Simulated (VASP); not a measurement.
Wanted: the native input for a VASP 6.6.1 run.

```yaml
Task: single point
Functional: PBE
Potentials_or_basis: VASP PAW PBE potentials, release 64 (Si, Pb_d, I)
Cutoff: 500 eV
k_mesh: 4 × 4 × 4
Occupations: gaussian, width 0.1 eV
Spin: no spin polarisation
Dipole_correction: no
Further_INCAR_settings: ALGO = Normal; EDIFF = 1e-06; NBANDS = 24
```

The structure of SiPbI2 lies in POSCAR:

```
SiPbI2
1.0
   -3.1962078000      3.1962078000      4.1221430500
    3.1962078000     -3.1962078000      4.1221430500
    3.1962078000      3.1962078000     -4.1221430500
Si Pb I
1 1 2
Direct
    0.5000000000      0.5000000000      0.0000000000
    0.0000000000      0.0000000000      0.0000000000
    0.7500000000      0.2500000000      0.5000000000
    0.2500000000      0.7500000000      0.5000000000
```

The cell was generated, and may not be a known phase.

The input as run:

INCAR

```
PREC     = Accurate       # precision mode
ENCUT    = 500            # plane-wave cutoff, eV
EDIFF    = 1E-6           # SCF threshold, eV
ISMEAR   = 0              # smearing method
SIGMA    = 0.1            # smearing width, eV
LREAL    = F              # projectors in reciprocal space
LASPH    = T              # aspherical terms in the spheres
NELM     = 120            # most SCF steps
ALGO     = Normal         # electronic algorithm
ISIF     = 2              # what is computed and relaxed
LWAVE    = F              # write WAVECAR
LCHARG   = F              # write CHGCAR
GGA      = PE             # functional
NBANDS   = 24             # bands
GGA_COMPAT= F
```

KPOINTS

```
Automatic mesh
0
Gamma
  4 4 4
```

Potentials or basis: VASP PAW PBE potentials, release 64 (Si, Pb_d, I).

Command:

```sh
$ cat potpaw_PBE.64/Si/POTCAR potpaw_PBE.64/Pb_d/POTCAR potpaw_PBE.64/I/POTCAR > POTCAR
$ mpirun -np 1 vasp_std > vasp.out
```

Results of the run:

```
Pressure               : -4.9 GPa
Band gap on the k mesh : zero (bands 16 and 17 overlap by 1.14 eV)
```

Caveat: the cell stands under tension; spin-orbit coupling is left out, which moves the levels of the heavy elements.

It took 85 s on 1 thread of Intel Xeon 8481C, with other jobs on the host, peak memory 0.34 GiB.
